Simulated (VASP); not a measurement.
# Ca16F31 (a cell with a defect) in VASP: electric field gradients with PBE

Aim: the electric field gradients of Ca16F31 (a cell with a defect) with PBE.

Everything below comes from runs of VASP 6.6.1. Logs are shortened: lines on timing, memory, paths and dates and some standing lists are left out, and cuts for length are marked.

## Step 1: The cell of the first run

The cell holds a defect, 47 atoms: a = 9.836 Å, b = 9.836 Å, c = 9.836 Å, α = 105.86°, β = 137.51°, γ = 89.39°.

## Step 2: Electric field gradients, PBE (atoms taken out)

INCAR

```
PREC = Accurate
ENCUT = 520
EDIFF = 1E-8
ISMEAR = -1
SIGMA = 0.01
LREAL = Auto
LASPH = T
NELM = 100
ALGO = Normal
ISIF = 2
LWAVE = F
LCHARG = F
GGA = PE
LEFG = T
NELECT = 376.0
NBANDS = 218
```

KPOINTS

```
Automatic mesh
0
Gamma
  3 3 3
```

POSCAR

```
Ca16F31
1.0
   -5.9290983300      3.5636170700      6.9917818600
    5.9290983300     -3.5636170700      6.9917818600
    5.9290983300      3.5636170700     -6.9917818600
Ca F
16 31
Direct
    0.5690703850      0.5686052250      0.2495348400
    0.0690703850      0.0686052250      0.2495348400
    0.0690703850      0.5686052250      0.7495348400
    0.5690703850      0.0686052250      0.7495348400
    0.4309296150      0.4313947750      0.7504651600
    0.9309296150      0.9313947750      0.7504651600
    0.9309296150      0.4313947750      0.2504651600
    0.4309296150      0.9313947750      0.2504651600
    0.4309296150      0.6804644550      0.4995348400
    0.9309296150      0.1804644550      0.4995348400
    0.9309296150      0.6804644550      0.9995348400
    0.4309296150      0.1804644550      0.9995348400
    0.5690703850      0.3195355450      0.5004651600
    0.0690703850      0.8195355450      0.5004651600
    0.0690703850      0.3195355450      0.0004651600
    0.5690703850      0.8195355450      0.0004651600
    0.2078685950      0.3221607100      0.3642921150
    0.7078685950      0.8221607100      0.3642921150
    0.7078685950      0.3221607100      0.8642921150
    0.2078685950      0.8221607100      0.8642921150
    0.7921314050      0.6778392900      0.6357078850
    0.2921314050      0.1778392900      0.6357078850
    0.2921314050      0.6778392900      0.1357078850
    0.7921314050      0.1778392900      0.1357078850
    0.2921314050      0.6564235200      0.6142921150
    0.7921314050      0.1564235200      0.6142921150
    0.7921314050      0.6564235200      0.1142921150
    0.2921314050      0.1564235200      0.1142921150
    0.7078685950      0.3435764800      0.3857078850
    0.2078685950      0.8435764800      0.3857078850
    0.2078685950      0.3435764800      0.8857078850
    0.7078685950      0.8435764800      0.8857078850
    0.0882404750      0.0349851050      0.6967446300
    0.0882404750      0.5349851050      0.1967446300
    0.5882404750      0.0349851050      0.1967446300
    0.4117595250      0.4650148950      0.3032553700
    0.9117595250      0.9650148950      0.3032553700
    0.9117595250      0.4650148950      0.8032553700
    0.4117595250      0.9650148950      0.8032553700
    0.4117595250      0.1085041550      0.4467446300
    0.9117595250      0.6085041550      0.4467446300
    0.9117595250      0.1085041550      0.9467446300
    0.4117595250      0.6085041550      0.9467446300
    0.5882404750      0.8914958450      0.5532553700
    0.0882404750      0.3914958450      0.5532553700
    0.0882404750      0.8914958450      0.0532553700
    0.5882404750      0.3914958450      0.0532553700
```

Potentials or basis: VASP PAW PBE potentials, release 64 (Ca_sv, F).

Launch:

```console
cat potpaw_PBE.64/Ca_sv/POTCAR potpaw_PBE.64/F/POTCAR > POTCAR
mpirun -np 1 vasp_std > vasp.out
```

OUTCAR:

```text
PREC = Accurate
   ENCUT = 520
   EDIFF = 1E-8
   ISMEAR = -1
   LREAL = Auto
   LASPH = T
   NELM = 100
   ISIF = 2
   GGA = PE
   NELECT = 376.0

 ion  position               nearest neighbor table
   1  0.569  0.569  0.250-  36 2.29  41 2.29  43 2.29  47 2.34  18 2.37  21 2.43  23 2.43
   2  0.069  0.069  0.250-  37 2.29  40 2.29  42 2.29  46 2.34  17 2.37  22 2.43  24 2.43
   3  0.069  0.569  0.750-  38 2.29  43 2.29  41 2.29  45 2.34  20 2.37  23 2.43  21 2.43
   4  0.569  0.069  0.750-  39 2.29  42 2.29  40 2.29  44 2.34  19 2.37  24 2.43  22 2.43
   5  0.431  0.431  0.750-  45 2.29  47 2.29  43 2.34  22 2.37  17 2.43  19 2.43
   6  0.931  0.931  0.750-  33 2.29  44 2.29  46 2.29  42 2.34  21 2.37  18 2.43  20 2.43
   7  0.931  0.431  0.250-  34 2.29  47 2.29  45 2.29  41 2.34  24 2.37  19 2.43  17 2.43
   8  0.431  0.931  0.250-  35 2.29  46 2.29  44 2.29  40 2.34  23 2.37  20 2.43  18 2.43
   9  0.431  0.680  0.500-  44 2.29  34 2.29  36 2.34  25 2.37  32 2.43  30 2.43
  10  0.931  0.180  0.500-  45 2.29  33 2.29  35 2.29  37 2.34  26 2.37  31 2.43  29 2.43
  11  0.931  0.680  1.000-  46 2.29  34 2.29  38 2.34  27 2.37  30 2.43  32 2.43
  12  0.431  0.180  1.000-  47 2.29  35 2.29  33 2.29  39 2.34  28 2.37  29 2.43  31 2.43
  13  0.569  0.320  0.500-  40 2.29  36 2.29  38 2.29  29 2.37  28 2.43  26 2.43
  14  0.069  0.820  0.500-  41 2.29  37 2.29  39 2.29  33 2.34  30 2.37  27 2.43  25 2.43
  15  0.069  0.320  0.000-  42 2.29  38 2.29  36 2.29  34 2.34  31 2.37  26 2.43  28 2.43
  16  0.569  0.820  0.000-  43 2.29  39 2.29  37 2.29  35 2.34  32 2.37  25 2.43  27 2.43
  17  0.208  0.322  0.364-   2 2.37   5 2.43   7 2.43
[... 16 lines left out ...]
  34  0.088  0.535  0.197-   7 2.29  11 2.29   9 2.29  15 2.34
  35  0.588  0.035  0.197-   8 2.29  12 2.29  10 2.29  16 2.34
  36  0.412  0.465  0.303-   1 2.29  13 2.29  15 2.29   9 2.34
  37  0.912  0.965  0.303-   2 2.29  14 2.29  16 2.29  10 2.34
  38  0.912  0.465  0.803-   3 2.29  15 2.29  13 2.29  11 2.34
  39  0.412  0.965  0.803-   4 2.29  16 2.29  14 2.29  12 2.34
  40  0.412  0.109  0.447-  13 2.29   2 2.29   4 2.29   8 2.34
  41  0.912  0.609  0.447-  14 2.29   1 2.29   3 2.29   7 2.34
  42  0.912  0.109  0.947-  15 2.29   4 2.29   2 2.29   6 2.34
  43  0.412  0.609  0.947-  16 2.29   3 2.29   1 2.29   5 2.34
  44  0.588  0.891  0.553-   9 2.29   6 2.29   8 2.29   4 2.34
  45  0.088  0.391  0.553-  10 2.29   5 2.29   7 2.29   3 2.34
  46  0.088  0.891  0.053-  11 2.29   8 2.29   6 2.29   2 2.34
  47  0.588  0.391  0.053-  12 2.29   7 2.29   5 2.29   1 2.34

  LATTYP: Found a body centered orthorhombic cell.
 ALAT       =     7.1272341400
 B/A-ratio  =     1.6637866004
 C/A-ratio  =     1.9619902258

  Lattice vectors:

 A1 = (   5.9290983300,   3.5636170700,   6.9917818600)
 A2 = (  -5.9290983300,  -3.5636170700,   6.9917818600)
 A3 = (   5.9290983300,  -3.5636170700,  -6.9917818600)

Analysis of symmetry for initial positions (statically):
=====================================================================
 Subroutine PRICEL returns:
 Original cell was already a primitive cell.

 Routine SETGRP: Setting up the symmetry group for a
 body centered orthorhombic supercell.

 Subroutine GETGRP returns: Found  2 space group operations
 (whereof  1 operations were pure point group operations)
 out of a pool of  8 trial point group operations.

The static configuration has the point symmetry C_1 .
 The point group associated with its full space group is C_1h.

Analysis of symmetry for dynamics (positions and initial velocities):
=====================================================================
 Subroutine PRICEL returns:
 Original cell was already a primitive cell.

 Routine SETGRP: Setting up the symmetry group for a
 body centered orthorhombic supercell.

 Subroutine GETGRP returns: Found  2 space group operations
 (whereof  1 operations were pure point group operations)
 out of a pool of  8 trial point group operations.

The dynamic configuration has the point symmetry C_1 .
 The point group associated with its full space group is C_1h.

 Subroutine INISYM returns: Found  2 space group operations
 (whereof  1 operations are pure point group operations),
 and found     1 'primitive' translations

----------------------------------------------------------------------------------------

                                     Primitive cell

  volume of cell :     590.9184

  direct lattice vectors                    reciprocal lattice vectors
[... 178 lines left out ...]
   EFERMI_NEDOS =   21; number of points for ismear=-14 and -15
   IALGO  =     38    algorithm
   IMIX   =      4    mixing-type and parameters
     AMIX     =   0.40;   BMIX     =  1.00
     AMIX_MAG =   1.60;   BMIX_MAG =  1.00
  volume/ion in A,a.u.               =      12.57        84.84
  Fermi-wavevector in a.u.,A,eV,Ry     =   1.408083  2.660891 26.976242  1.982698
  Thomas-Fermi vector in A             =   2.530277
   LORBIT       =      0    0 simple, 1 ext, 2 COOP (PROOUT), +10 PAW based schemes
   GGA     = PE    functional components
   LHFCALC =     F    Hartree Fock is set to
   AEXX    =    0.0000 exact exchange contribution
   IVDW    =     0    specifies the selected vdW correction
   LEPSILON=     F    determine dielectric tensor
   LRPA    =     F    only Hartree local field effects (RPA)
 non-spin polarized calculation
  energy-cutoff  :      520.00
  volume of cell :      590.92
 maximum number of plane-waves:     15939
 NGX is ok and might be reduce to    80
   NGX = 37   NGY = 37   NGZ = 37

 number of electron     376.0000064 magnetization

 Free energy of the ion-electron system (eV)
  ---------------------------------------------------
  ext. energy  EPLUGINS =         0.00000000
  ---------------------------------------------------
  free energy    TOTEN  =      -270.82235850 eV

  energy without entropy =     -270.82235850  energy(sigma->0) =     -270.82235850

 E-fermi :   0.1546     XC(G=0): -10.1813

 val. band max:       -0.1761321231   @ k =   0.0000   0.0000   0.0000
 cond. band min:       4.5989990127   @ k =   0.0000   0.0000   0.0000
 fundamental gap:      4.7751311358
 Fermi energy:         0.1546481730

 k-point     1 :       0.0000    0.0000    0.0000
  band No.  band energies     occupation
      1     -37.3214      2.00000
      2     -37.3012      2.00000
      3     -37.2228      2.00000
      4     -37.1205      2.00000
      5     -36.4035      2.00000
      6     -36.3907      2.00000
[... 2019 lines left out ...]
    199       8.3962      0.00000
    200       8.4415      0.00000
 [bands above 200 left out]

------------------------ aborting loop because EDIFF is reached ----------------------------------------

  FORCE on cell =-STRESS in cart. coord.  units (eV):
  Direction    XX          YY          ZZ          XY          YZ          ZX
  --------------------------------------------------------------------------------------
  -------------------------------------------------------------------------------------
  Total        4.4343564      4.0476024      4.4864855      0.0000000      0.0000000      0.5989404
  in kB       12.0230216     10.9744025     12.1643613      0.0000000      0.0000000      1.6239274
  external PRESSURE =      11.7205951 kB  Pullay stress =       0.0000000 kB

 VOLUME and BASIS-vectors are now :
 -----------------------------------------------------------------------------
  energy-cutoff  :      520.00
  volume of cell :      590.92
      direct lattice vectors                 reciprocal lattice vectors
    -5.929098330  3.563617070  6.991781860     0.000000000  0.140306882  0.071512529
     5.929098330 -3.563617070  6.991781860     0.084329855  0.000000000  0.071512529
     5.929098330  3.563617070 -6.991781860     0.084329855  0.140306882  0.000000000

 POSITION                                       TOTAL-FORCE (eV/Angst)
 -----------------------------------------------------------------------------------
      1.47676      0.89090      6.20969        -0.114597     -0.071573      0.281255
      1.47676      0.89090     -0.78210         0.029597      0.021417     -0.125049
      7.40586      0.89090     -0.78210        -0.114597      0.071573      0.281255
      1.47676      4.45452     -0.78210         0.029597     -0.021417     -0.125049
      4.45234      2.67271      0.78210         0.467147      0.000000     -1.499767
      4.45234      2.67271      7.77388        -0.048942      0.000000      0.287082
[... 39 lines left out ...]
      5.07834     -2.67271      6.47775        -0.036997     -0.031533     -0.335842
     -0.85076      0.89090      6.47775        -0.073647     -0.138583      0.239160
 -----------------------------------------------------------------------------------
    total drift:                               -0.002504      0.000000      0.000392

  FREE ENERGIE OF THE ION-ELECTRON SYSTEM (eV)
  ---------------------------------------------------
  free  energy   TOTEN  =      -270.8223584950 eV

  energy  without entropy=     -270.8223584950  energy(sigma->0) =     -270.82235850

 Electric field gradients (V/A^2)
---------------------------------------------------------------------
 ion       V_xx      V_yy      V_zz      V_xy      V_xz      V_yz
---------------------------------------------------------------------
   1       6.306     1.733    -8.039     0.883    12.791    -0.527
   2       6.915     1.318    -8.234     0.539    18.104     0.692
   3       6.306     1.733    -8.039    -0.884    12.792     0.527
   4       6.915     1.318    -8.234    -0.540    18.104    -0.692
   5     -12.998   -21.971    34.968    -0.000    -3.235    -0.000
   6       7.004     1.557    -8.561    -0.000    16.191    -0.000
[... 39 lines left out ...]
  46      -4.680   -11.615    16.295     0.257    -5.290     0.260
  47      -5.210    -6.968    12.179     1.464   -10.251    -2.469
---------------------------------------------------------------------

 Electric field gradients after diagonalization (V/A^2)
 (convention: |V_zz| > |V_xx| > |V_yy|)
----------------------------------------------------------------------
 ion       V_xx      V_yy      V_zz     asymmetry (V_yy - V_xx)/ V_zz
----------------------------------------------------------------------
   1      13.819     1.760   -15.579       0.774
   2      19.005     1.283   -20.288       0.874
   3      13.819     1.759   -15.579       0.774
   4      19.005     1.283   -20.288       0.874
   5     -21.971   -13.215    35.186       0.249
   6      17.185     1.557   -18.742       0.834
[... 39 lines left out ...]
  46     -11.633    -5.922    17.554       0.325
  47      -9.989    -7.274    17.263       0.157
----------------------------------------------------------------------

           NMR quadrupolar parameters

 Cq : quadrupolar parameter    Cq=e*Q*V_zz/h
 eta: asymmetry parameters     (V_yy - V_xx)/ V_zz
 Q  : nuclear electric quadrupole moment in mb (millibarn)
----------------------------------------------------------------------
 ion       Cq(MHz)       eta       Q (mb)
----------------------------------------------------------------------
   1      -0.038       0.774       1.000
   2      -0.049       0.874       1.000
   3      -0.038       0.774       1.000
   4      -0.049       0.874       1.000
   5       0.085       0.249       1.000
   6      -0.045       0.834       1.000
[... 39 lines left out ...]
  46       0.042       0.325       1.000
  47       0.042       0.157       1.000
----------------------------------------------------------------------
```

Run time: 2 h. Hardware: 1 thread of Intel Xeon 6975P-C (Granite Rapids), shared host; peak memory 1.5 GiB.

Results:

```
Free energy                             : -270.8224 eV
Largest force                           : 1.718 eV/Å
Largest electric field gradient by atom : Ca -15.6, -20.3, +35.2, -18.7, -19.0, -18.5, +43.6, -18.1, +49.0, -19.2, -18.9 (each value once); F +24.6, -15.5, -18.0, -9.5, -17.8, -13.5, +28.8, -18.2, -10.9, -20.7, -14.4, +28.9, +15.3, +13.1, -19.1, +15.8, +15.4, +17.5, +14.3, +17.8, +17.6, +17.3 (each value once) V/Å²
```

Forces in eV/Å, atoms in the order of the input:
```
Ca  -0.115 -0.072  0.281
Ca   0.030  0.021 -0.125
Ca  -0.115  0.072  0.281
Ca   0.030 -0.021 -0.125
Ca   0.467  0.000 -1.500
Ca  -0.049  0.000  0.287
Ca   0.168  0.000 -0.479
Ca  -0.128  0.000  0.173
Ca   0.483 -1.032  0.945
Ca  -0.086  0.009 -0.132
Ca   0.483  1.032  0.945
Ca  -0.086 -0.009 -0.132
Ca  -1.701  0.000 -0.245
Ca   0.460  0.000  0.030
Ca  -0.549  0.000 -0.106
Ca   0.744  0.000 -0.053
F    0.356  0.631  0.697
F   -0.066  0.011 -0.085
F    0.356 -0.631  0.697
F   -0.066 -0.011 -0.085
F    0.199  0.000 -0.684
F    0.078  0.000  0.277
F    0.055  0.000 -0.224
F   -0.026  0.000  0.163
F   -0.790  0.595  0.217
F    0.245 -0.099  0.041
F   -0.790 -0.595  0.217
F    0.245  0.099  0.041
F    0.248  0.000 -0.121
F   -0.321  0.000 -0.121
F    0.182  0.000 -0.027
F   -0.791  0.000 -0.514
F   -0.015  0.000 -0.018
F    0.053  0.000  0.100
F   -0.023  0.000 -0.015
F    0.709  0.645 -0.417
F   -0.165 -0.022  0.014
F    0.709 -0.645 -0.417
F   -0.165  0.022  0.014
F    0.170  0.000  0.189
F   -0.081  0.000  0.061
F    0.116  0.000  0.033
F   -0.234  0.000  0.115
F   -0.037  0.032 -0.336
F   -0.074  0.139  0.239
F   -0.037 -0.032 -0.336
F   -0.074 -0.139  0.239
```

Electric field gradients, principal values (V/Å²):
| atom | least | middle | greatest (by size) |
| --- | --- | --- | --- |
| 1 Ca | 1.760 | 13.819 | -15.579 |
| 2 Ca | 1.283 | 19.005 | -20.288 |
| 3 Ca | 1.759 | 13.819 | -15.579 |
| 4 Ca | 1.283 | 19.005 | -20.288 |
| 5 Ca | -13.215 | -21.971 | 35.186 |
| 6 Ca | 1.557 | 17.185 | -18.742 |
| 7 Ca | 4.064 | 14.978 | -19.042 |
| 8 Ca | 2.247 | 16.267 | -18.514 |
| 9 Ca | -9.797 | -33.820 | 43.617 |
| 10 Ca | 1.566 | 16.508 | -18.074 |
| 11 Ca | -9.797 | -33.819 | 43.616 |
| 12 Ca | 1.566 | 16.508 | -18.074 |
| 13 Ca | -18.656 | -30.344 | 48.999 |
| 14 Ca | 3.689 | 15.560 | -19.249 |
| 15 Ca | 4.384 | 14.470 | -18.855 |
| 16 Ca | 1.607 | 17.568 | -19.175 |
| 17 F | -6.716 | -17.868 | 24.583 |
| 18 F | 7.234 | 8.244 | -15.478 |
| 19 F | -6.716 | -17.867 | 24.582 |
| 20 F | 7.233 | 8.246 | -15.478 |
| 21 F | 0.646 | 17.354 | -17.999 |
| 22 F | 3.891 | 5.599 | -9.490 |
| 23 F | 7.866 | 9.918 | -17.784 |
| 24 F | 5.452 | 8.093 | -13.545 |
| 25 F | -6.080 | -22.718 | 28.798 |
| 26 F | 6.565 | 11.672 | -18.237 |
| 27 F | -6.085 | -22.717 | 28.801 |
| 28 F | 6.561 | 11.676 | -18.237 |
| 29 F | 4.711 | 6.206 | -10.917 |
| 30 F | 9.085 | 11.628 | -20.713 |
| 31 F | 5.601 | 8.776 | -14.376 |
| 32 F | -1.731 | -27.158 | 28.889 |
| 33 F | -5.210 | -10.120 | 15.330 |
| 34 F | -1.309 | -11.781 | 13.090 |
| 35 F | -4.989 | -10.331 | 15.320 |
| 36 F | 2.436 | 16.656 | -19.092 |
| 37 F | -6.110 | -9.650 | 15.759 |
| 38 F | 2.436 | 16.659 | -19.095 |
| 39 F | -6.109 | -9.650 | 15.759 |
| 40 F | -4.121 | -11.326 | 15.446 |
| 41 F | -8.227 | -9.251 | 17.478 |
| 42 F | -4.647 | -9.617 | 14.264 |
| 43 F | -6.454 | -11.305 | 17.759 |
| 44 F | -5.922 | -11.633 | 17.554 |
| 45 F | -7.275 | -9.989 | 17.263 |
| 46 F | -5.922 | -11.633 | 17.554 |
| 47 F | -7.274 | -9.989 | 17.263 |

Caveat: the cell carries a net charge on a neutralising background, which shifts energy and pressure; the cell differs from its parent crystal (atoms taken out); the cell is charged against a uniform background, so pressure and absolute levels hang on convention; without QUAD_EFG the Cq values of the log hold for a quadrupole moment of 1 mb, not for the nuclei.
